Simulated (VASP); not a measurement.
Here is a VASP 6.6.1 calculation.

Contents of INCAR:

```
PREC = Accurate
ENCUT = 520
EDIFF = 1E-6
ISMEAR = 0
SIGMA = 0.1
LREAL = False
LASPH = True
NELM = 80
ALGO = Normal
ISIF = 2
LWAVE = False
LCHARG = False
GGA = PE
NBANDS = 21
```

KPOINTS

```
Automatic mesh
0
Gamma
  18 18 4
```

Contents of POSCAR:

```
MgBe2SO2
1.0
    2.7326131377      0.0000000000      0.0000000000
   -1.3663065688      2.3665123960      0.0000000000
    0.0000000000      0.0000000000     12.1708360891
Mg Be S O
1 2 1 2
Direct
    0.0000000000      0.0000000000      0.4385039438
    0.0000000000      0.0000000000      0.7418868882
    0.3333333333      0.6666666667      0.2254110612
    0.6666666667      0.3333333333      0.0352619011
    0.0000000000      0.0000000000      0.2617562956
    0.3333333333      0.6666666667      0.7371798800
```

Potentials or basis: VASP PAW PBE potentials, release 64 (Mg, Be, S, O).

Command:

```bash
$ cat potpaw_PBE.64/Mg/POTCAR potpaw_PBE.64/Be/POTCAR potpaw_PBE.64/S/POTCAR potpaw_PBE.64/O/POTCAR > POTCAR
$ mpirun -np 1 vasp_std > vasp.out
```

Problem. Estimate the pressure.

Solution. 0.1 GPa.

Problem. Estimate the largest force.

Solution. 0.018 eV/Å.

Stress tensor (GPa, compression positive):
```
 0.15  0.00  0.00
 0.00  0.15  0.00
 0.00  0.00 -0.09
```

The PBE single point behind this (6 atoms in its input) took 2.2 min of wall time on one MPI rank of Intel Xeon Platinum 8559C (Emerald Rapids). The host was shared, so the time is rough.
